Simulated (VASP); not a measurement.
System: Te2Mo, a slab with vacuum.

```
Mo Te
1.0
     3.56136    0.00000    0.00000
    -1.78068    3.08423    0.00000
     0.00000    0.00000   31.53418
Mo Te
1 2
Direct
  0.33333 0.66667 0.28540
  0.66667 0.33333 0.34214
  0.66667 0.33333 0.22867
```

Base run:

* Program: VASP 6.6.1
* Functional: PBE-based global hybrid with 15 % exact exchange
* Potentials or basis: VASP PAW PBE potentials, release 64 (Mo_sv, Te)
* Cutoff: 520 eV
* k mesh: 6 × 6 × 1
* Occupations: gaussian, width 0.01 eV
* Spin: no spin polarisation

Its results: band gap on the k mesh 1.69 eV; largest force 0.081 eV/Å.

Problem. The run is repeated on the same cell with these changes: functional from PBE-based global hybrid with 15 % exact exchange to PBE-based global hybrid with 10 % exact exchange; share of exact exchange from 0.15 to 0.1. What comes out?

Solution. Band gap on the k mesh 1.48 eV; largest force 0.028 eV/Å.

Caveats: the PAW data sets were made with another functional, which shifts forces and pressure a little; spin-orbit coupling is left out, which moves the levels of the heavy elements.

A k mesh can miss the band edges.

Cost: of two timed runs behind this (inputs of 3 atoms), the shorter took 25 min of wall time and the longer 34 min, on one MPI rank of Intel Xeon Platinum 8175M (Skylake/Cascade Lake) or virtual AMD Turin. Launch command: `mpirun -np 1 vasp_std > vasp.out`. The hosts were shared with other jobs, which can slow a run.
